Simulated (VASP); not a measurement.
LiAg3:

```
CELL_PARAMETERS angstrom
3.73000 0.00000 0.00000
0.00000 3.73000 0.00000
0.00000 0.00000 3.73000
ATOMIC_POSITIONS crystal
Li 0.00000 0.00000 0.00000
Ag 0.00000 0.50000 0.50000
Ag 0.50000 0.00000 0.50000
Ag 0.50000 0.50000 0.00000
```

* Program: VASP 6.6.1
* Task: relaxation of cell and atoms
* Functional: LDA
* Potentials or basis: VASP PAW LDA potentials, release 64 (Li_sv, Ag)
* Cutoff: 750 eV
* k mesh: 6 × 6 × 6
* Occupations: fermi-dirac, width 0.1 eV
* Spin: no spin polarisation

At the start: pressure 25.6 GPa; volume 12.97 Å³/atom.

Q: Where does the relaxation end?

A: Over 3 steps the energy falls by 156.2 meV/atom and the volume is 15.30 Å³/atom (+18.0 %); space group Pm-3m (No. 221, to 0.1 Å) before and after.

The path:
| step | energy change (eV) | largest force (eV/Å) | pressure (GPa) | volume (Å³) |
| --- | --- | --- | --- | --- |
| 1 | 0.0000 | 0.0000 | 25.65 | 51.90 |
| 2 | -0.3796 | 0.0000 | -8.68 | 69.11 |
| 3 | -0.6248 | 0.0000 | -0.04 | 61.21 |

Final structure:
```
Li Ag
1.0
     3.94103    0.00000    0.00000
     0.00000    3.94103    0.00000
     0.00000    0.00000    3.94103
Li Ag
1 3
Direct
  0.00000 0.00000 0.00000
  0.00000 0.50000 0.50000
  0.50000 0.00000 0.50000
  0.50000 0.50000 0.00000
```

Caveat: the volume moved by over 15 % at a fixed basis, so the end points are rough.

Cost: the LDA cell relaxation behind this (4 atoms in its input) took 38 s of wall time on one MPI rank of Intel Xeon 8481C. Launch command: `mpirun -np 1 vasp_std > vasp.out`. The host was shared with other jobs, which can slow a run.
